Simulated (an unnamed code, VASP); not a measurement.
One calculation of Na, two programs

```
Na
1.0
    -1.85551    1.85551    2.60563
     1.85551   -1.85551    2.60563
     1.85551    1.85551   -2.60563
Na
1
Cartesian
  0.0000 0.0000 0.0000
```

Change from the starting cell: equal engineering shear yz, xz and xy +0.0000, equal normal strain along x, y and z +0.0250.

Alike in both runs: task single point; functional LDA; k mesh 18 × 18 × 18; occupations gaussian, width 0.15 eV; no spin polarisation.

|  | VASP | unnamed code |
| --- | --- | --- |
| version | VASP 6.6.1 | unnamed code |
| potentials or method | VASP PAW LDA potentials, release 64 (Na_pv) | scalar-relativistic, plane waves, PAW |
| plane-wave cutoff (eV) | 520 | 520 |
| valence electrons in the cell | 7 | 9 |

The unnamed code gave:

| Quantity | Value |
| --- | --- |
| gap on the k mesh at the Fermi level (eV) | none |
| pressure (GPa) | -0.6 |

Q: Which values does VASP return?

A: gap on the k mesh at the Fermi level (eV): none; pressure (GPa): -0.7.

LDA's correlation is that of Perdew and Zunger in VASP and of Perdew and Wang (1992) in the unnamed code. A gap of «none» marks a metal or a gap that the smearing closes. VASP's potentials hold 7 valence electrons a cell and the unnamed code's 9, so a difference there can come from the potentials and not from the codes.

Time and hardware:

- unnamed code: 21 s of wall time on 1 thread of an Arm Neoverse N1, started by `dft run input.yaml --threads 1 --pin off --max-ram 2048MiB --backend cpu --events-out ev --progress --plain --runs-dir out`.

Each run was timed once on a host shared with other jobs, which can slow it. A time includes anything else that the run computed. The unnamed code was a development build.
